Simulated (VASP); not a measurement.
# Ho2O (P-6m2) in VASP: a series of runs

Ho2O is run at these levels: PBE; tasks: single point.

All numbers are computed with VASP 6.6.1; they aren't measurements. Logs are shortened: lines on timing, memory, paths and dates and some standing lists are left out, and cuts for length are marked.

### Step 1. The cell of the first run

The structure is hexagonal, space group P-6m2 (No. 187). Conventional cell: a = 3.312 Å, b = 3.312 Å, c = 6.249 Å, α = 90.00°, β = 90.00°, γ = 120.00°. Ho (site symmetry 3m) has 3 O at 2.47 Å and 8 Ho at 3.11 to 3.31 Å within 3.4 Å. O (site symmetry -6m2) has 6 Ho at 2.47 Å and 6 O at 3.31 Å within 3.4 Å.

The cell was generated, and may not be a known phase.

### Step 2. Single point, PBE

File INCAR:

```
PREC     = Accurate       # precision mode
ENCUT    = 600            # plane-wave cutoff, eV
EDIFF    = 1E-6           # SCF threshold, eV
ISMEAR   = 0              # smearing method
SIGMA    = 0.2            # smearing width, eV
LREAL    = False          # projectors in reciprocal space
LASPH    = True           # aspherical terms in the spheres
NELM     = 200            # most SCF steps
ALGO     = Normal         # electronic algorithm
ISIF     = 2              # what is computed and relaxed
LWAVE    = False          # write WAVECAR
LCHARG   = False          # write CHGCAR
GGA      = PE             # functional
NBANDS   = 19             # bands
GGA_COMPAT= False        
LMAXMIX  = 6              # l up to which the mixer works
```

File KPOINTS:

```
Automatic mesh
0
Gamma
  6 6 4
```

File POSCAR:

```
Ho2O
1.0
    3.3115350753      0.0000000000      0.0000000000
   -1.6557675376      2.8678735007      0.0000000000
    0.0000000000      0.0000000000      6.2486722364
Ho O
2 1
Direct
    0.3333333333      0.6666666667      0.7509667658
    0.3333333333      0.6666666667      0.2490332342
    0.0000000000      0.0000000000      0.0000000000
```

Potentials or basis: VASP PAW PBE potentials, release 64 (Ho_3, O), 4f in core.

Run with:

```
cat potpaw_PBE.64/Ho_3/POTCAR potpaw_PBE.64/O/POTCAR > POTCAR
mpirun -np 1 vasp_std > vasp.out
```

OUTCAR:

```text
PREC = Accurate
   ENCUT = 600
   EDIFF = 1E-6
   ISMEAR = 0
   LREAL = False
   LASPH = True
   NELM = 200
   ISIF = 2
   GGA = PE

 ion  position               nearest neighbor table
   1  0.333  0.667  0.751-   3 2.47   3 2.47   3 2.47   2 3.11   2 3.14
   2  0.333  0.667  0.249-   3 2.47   3 2.47   3 2.47   1 3.11   1 3.14
   3  0.000  0.000  0.000-   1 2.47   2 2.47   1 2.47   2 2.47   1 2.47   2 2.47

  LATTYP: Found a hexagonal cell.
 ALAT       =     3.3115350753
 C/A-ratio  =     1.8869412808

  Lattice vectors:

 A1 = (   3.3115350753,   0.0000000000,   0.0000000000)
 A2 = (  -1.6557675376,   2.8678735007,   0.0000000000)
 A3 = (   0.0000000000,   0.0000000000,   6.2486722364)

Analysis of symmetry for initial positions (statically):
=====================================================================
 Subroutine PRICEL returns:
 Original cell was already a primitive cell.

 Routine SETGRP: Setting up the symmetry group for a
 hexagonal supercell.

 Subroutine GETGRP returns: Found 12 space group operations
 (whereof 12 operations were pure point group operations)
 out of a pool of 24 trial point group operations.

The static configuration has the point symmetry D_3h.

Analysis of symmetry for dynamics (positions and initial velocities):
=====================================================================
 Subroutine PRICEL returns:
 Original cell was already a primitive cell.

 Routine SETGRP: Setting up the symmetry group for a
 hexagonal supercell.

 Subroutine GETGRP returns: Found 12 space group operations
 (whereof 12 operations were pure point group operations)
 out of a pool of 24 trial point group operations.

The dynamic configuration has the point symmetry D_3h.

 Subroutine INISYM returns: Found 12 space group operations
 (whereof 12 operations are pure point group operations),
 and found     1 'primitive' translations

----------------------------------------------------------------------------------------

                                     Primitive cell

  volume of cell :      59.3440

  direct lattice vectors                    reciprocal lattice vectors
     3.311535075  0.000000000  0.000000000     0.301974757  0.174345207  0.000000000
    -1.655767538  2.867873501  0.000000000     0.000000000  0.348690415  0.000000000
     0.000000000  0.000000000  6.248672236     0.000000000  0.000000000  0.160033998

  length of vectors
     3.311535075  3.311535075  6.248672236     0.348690415  0.348690415  0.160033998
[... 78 lines left out ...]
   NELM   =    200;   NELMIN=  2; NELMDL= -5     # of ELM steps
   EDIFF  = 0.1E-05   stopping-criterion for ELM
   LREAL  =      F    real-space projection
   EDIFFG = 0.1E-04   stopping-criterion for IOM
   NSW    =      0    number of steps for IOM
   IBRION =     -1    ionic relax: 0-MD 1-quasi-New 2-CG
   NFREE  =      0    steps in history (QN), initial steepest desc. (CG)
   ISIF   =      2    stress and relaxation
   ISYM   =      2    0-nonsym 1-usesym 2-fastsym
   POTIM  = 0.5000    time-step for ionic-motion
   TEBEG  =    0.0;   TEEND  =   0.0 temperature during run
   PSTRESS=    0.0 pullay stress
   NELECT =      24.0000    total number of electrons
   NUPDOWN=      -1.0000    fix difference up-down
   EMIN   =  10.00;   EMAX   =-10.00  energy-range for DOS
   EFERMI =   0.00;   METHOD = LEGACY
   ISMEAR =     0;   SIGMA  =   0.20  broadening in eV -4-tet -1-fermi 0-gaus
   EFERMI_NEDOS =   21; number of points for ismear=-14 and -15
   IALGO  =     38    algorithm
   IMIX   =      4    mixing-type and parameters
     AMIX     =   0.40;   BMIX     =  1.00
     AMIX_MAG =   1.60;   BMIX_MAG =  1.00
  volume/ion in A,a.u.               =      19.78       133.49
  Fermi-wavevector in a.u.,A,eV,Ry     =   1.210653  2.287802 19.941784  1.465680
  Thomas-Fermi vector in A             =   2.346193
   LORBIT       =      0    0 simple, 1 ext, 2 COOP (PROOUT), +10 PAW based schemes
   GGA     = PE    functional components
   LHFCALC =     F    Hartree Fock is set to
   AEXX    =    0.0000 exact exchange contribution
   IVDW    =     0    specifies the selected vdW correction
   LEPSILON=     F    determine dielectric tensor
   LRPA    =     F    only Hartree local field effects (RPA)
 non-spin polarized calculation
 Gauss-broadening in eV      SIGMA  =   0.20
  energy-cutoff  :      600.00
  volume of cell :       59.34
 maximum number of plane-waves:      2005
 NGX is ok and might be reduce to    28

 number of electron      24.0000004 magnetization

 Free energy of the ion-electron system (eV)
  ---------------------------------------------------
  ext. energy  EPLUGINS =         0.00000000
  ---------------------------------------------------
  free energy    TOTEN  =       -18.38234699 eV

  energy without entropy =      -18.33345786  energy(sigma->0) =      -18.35790243

 E-fermi :   4.3900     XC(G=0): -10.6969

 val. band max:        4.3221486460   @ k =   0.3333   0.1667   0.5000
 cond. band min:       4.4118775274   @ k =   0.1667   0.1667   0.2500
 fundamental gap:      0.0897288814
 Fermi energy:         4.3900490160

 k-point     1 :       0.0000    0.0000    0.0000
  band No.  band energies     occupation
      1     -20.7345      2.00000
      2     -19.4641      2.00000
      3     -19.4493      2.00000
      4     -19.4493      2.00000
      5     -19.3464      2.00000
      6     -19.3464      2.00000
[... 439 lines left out ...]
      6     -19.7857      2.00000
[... 11 lines left out ...]
     18       8.9488      0.00000
     19       8.9657      0.00000

------------------------ aborting loop because EDIFF is reached ----------------------------------------

  FORCE on cell =-STRESS in cart. coord.  units (eV):
  Direction    XX          YY          ZZ          XY          YZ          ZX
  --------------------------------------------------------------------------------------
  -------------------------------------------------------------------------------------
  Total        0.1900750      0.1900750      0.1048424      0.0000000      0.0000000      0.0000000
  in kB        5.1316660      5.1316660      2.8305485      0.0000000      0.0000000      0.0000000
  external PRESSURE =       4.3646268 kB  Pullay stress =       0.0000000 kB

 VOLUME and BASIS-vectors are now :
 -----------------------------------------------------------------------------
  energy-cutoff  :      600.00
  volume of cell :       59.34
      direct lattice vectors                 reciprocal lattice vectors
     3.311535075  0.000000000  0.000000000     0.301974757  0.174345207  0.000000000
    -1.655767538  2.867873501  0.000000000     0.000000000  0.348690415  0.000000000
     0.000000000  0.000000000  6.248672236     0.000000000  0.000000000  0.160033998

 POSITION                                       TOTAL-FORCE (eV/Angst)
 -----------------------------------------------------------------------------------
     -0.00000      1.91192      4.69255        -0.000000     -0.000000     -0.013027
     -0.00000      1.91192      1.55613        -0.000000      0.000000      0.013027
      0.00000      0.00000      0.00000         0.000000      0.000000      0.000000
 -----------------------------------------------------------------------------------
    total drift:                                0.000000     -0.000000     -0.000000

  FREE ENERGIE OF THE ION-ELECTRON SYSTEM (eV)
  ---------------------------------------------------
  free  energy   TOTEN  =       -18.3823469917 eV

  energy  without entropy=      -18.3334578594  energy(sigma->0) =      -18.35790243
```

OSZICAR:

```text
N       E                     dE             d eps       ncg     rms          rms(c)
DAV:   1     0.185790268927E+03    0.18579E+03   -0.10688E+04   854   0.135E+03
DAV:   2     0.502437691940E+00   -0.18529E+03   -0.18151E+03  1204   0.523E+02
DAV:   3    -0.190594949170E+02   -0.19562E+02   -0.18686E+02  1349   0.117E+02
DAV:   4    -0.197588360399E+02   -0.69934E+00   -0.68743E+00  1331   0.203E+01
DAV:   5    -0.197682749422E+02   -0.94389E-02   -0.93877E-02  1412   0.277E+00    0.279E+01
DAV:   6    -0.185145068891E+02    0.12538E+01   -0.10550E+01  1340   0.198E+01    0.219E+01
DAV:   7    -0.184082248767E+02    0.10628E+00   -0.17085E+00  1452   0.838E+00    0.109E+01
DAV:   8    -0.183828631640E+02    0.25362E-01   -0.22045E-01  1481   0.386E+00    0.648E-01
DAV:   9    -0.183823841234E+02    0.47904E-03   -0.11541E-02  1236   0.942E-01    0.292E-01
DAV:  10    -0.183823539226E+02    0.30201E-04   -0.13081E-03  1444   0.335E-01    0.104E-01
DAV:  11    -0.183823437001E+02    0.10223E-04   -0.20257E-04  1276   0.133E-01    0.290E-02
DAV:  12    -0.183823473913E+02   -0.36912E-05   -0.20363E-05  1452   0.383E-02    0.737E-03
DAV:  13    -0.183823469917E+02    0.39956E-06   -0.15109E-06   708   0.148E-02
   1 F= -.18382347E+02 E0= -.18357902E+02  d E =-.488891E-01
```

Wall time 50 s (1 thread of Intel Xeon 8259CL, shared host); peak memory 0.2 GiB.

What came out:

```yaml
Free_energy: -18.3823 eV
Pressure: 0.4 GPa
Largest_force: 0.013 eV/Å
Band_gap_on_the_k_mesh: zero (bands 12 and 13 overlap by 0.46 eV)
```

Forces in eV/Å, atoms in the order of the input:
```
Ho   0.000  0.000 -0.013
Ho   0.000  0.000  0.013
O    0.000  0.000  0.000
```

Stress tensor (GPa, compression positive):
```
0.51 0.00 0.00
0.00 0.51 0.00
0.00 0.00 0.28
```

Caveat: the k points lie up to 0.37 Å⁻¹ apart; spin-orbit coupling is left out, which moves the levels of the heavy elements; the 4f electrons are frozen in the core, so they carry no moment and show no levels; the run has no spin polarisation. Spin polarisation is off, so any magnetic state and its effect on volume and gap are missing.

### Step 3. Single point, PBE

This run uses another cell than the first one: it holds 6 atoms, not 3.

File INCAR:

```
ALGO = Normal ; EDIFF = 1E-6
ENCUT = 600 ; GGA = PE
GGA_COMPAT = F ; ISIF = 2
ISMEAR = 0 ; LASPH = T
LCHARG = F ; LMAXMIX = 6
LREAL = F ; LWAVE = F
NBANDS = 33 ; NELM = 200
PREC = Accurate ; SIGMA = 0.2
```

File KPOINTS:

```
k-points
0
Gamma
  6 6 1
```

File POSCAR:

```
Ho2O
1.0
    3.3445501178      0.0000000000      0.0000000000
   -1.6722750589      2.8964653663      0.0000000000
    0.0000000000      0.0000000000     12.1086266727
Ho O
4 2
Direct
    0.6666666667      0.3333333333      0.5000000000
    0.0000000000      0.0000000000      0.2617538994
    0.0000000000      0.0000000000      0.0000000000
    0.0000000000      0.0000000000      0.7382461006
    0.6666666667      0.3333333333      0.1174982411
    0.6666666667      0.3333333333      0.8825017589
```

Potentials or basis: VASP PAW PBE potentials, release 64 (Ho_3, O), 4f in core.

Run with:

```
cat potpaw_PBE.64/Ho_3/POTCAR potpaw_PBE.64/O/POTCAR > POTCAR
mpirun -np 1 vasp_std > vasp.out
```

Run time: 2 min. Hardware: 1 thread of Intel Xeon 8259CL, shared host; peak memory 0.26 GiB.

It converged, with:

```yaml
Free_energy: -37.6859 eV
Pressure: 0.6 GPa
Largest_force: 0.075 eV/Å
Band_gap_on_the_k_mesh: zero (bands 24 and 25 overlap by 0.31 eV)
```

Forces in eV/Å, atoms in the order of the input:
```
Ho   0.000  0.000  0.000
Ho   0.000  0.000 -0.048
Ho   0.000  0.000  0.000
Ho   0.000  0.000  0.048
O    0.000  0.000  0.075
O    0.000  0.000 -0.075
```

Stress tensor (GPa, compression positive):
```
0.69 0.00 0.00
0.00 0.69 0.00
0.00 0.00 0.53
```

Levels at points of the mesh, in eV from the Fermi level:
```
           k point  band 21  band 22  band 23  band 24  band 25  band 26
(0.00, 0.00, 0.00)    -4.62    -2.38    -2.03     0.21     0.52     0.60
(0.50, 0.00, 0.00)    -1.95    -1.43    -1.32    -0.67    -0.09     0.02
```

Caveat: the k points lie up to 0.52 Å⁻¹ apart; spin-orbit coupling is left out, which moves the levels of the heavy elements; the 4f electrons are frozen in the core, so they carry no moment and show no levels; the run has no spin polarisation.

The gap in the log of VASP goes by the Fermi energy; the results here count the filled bands.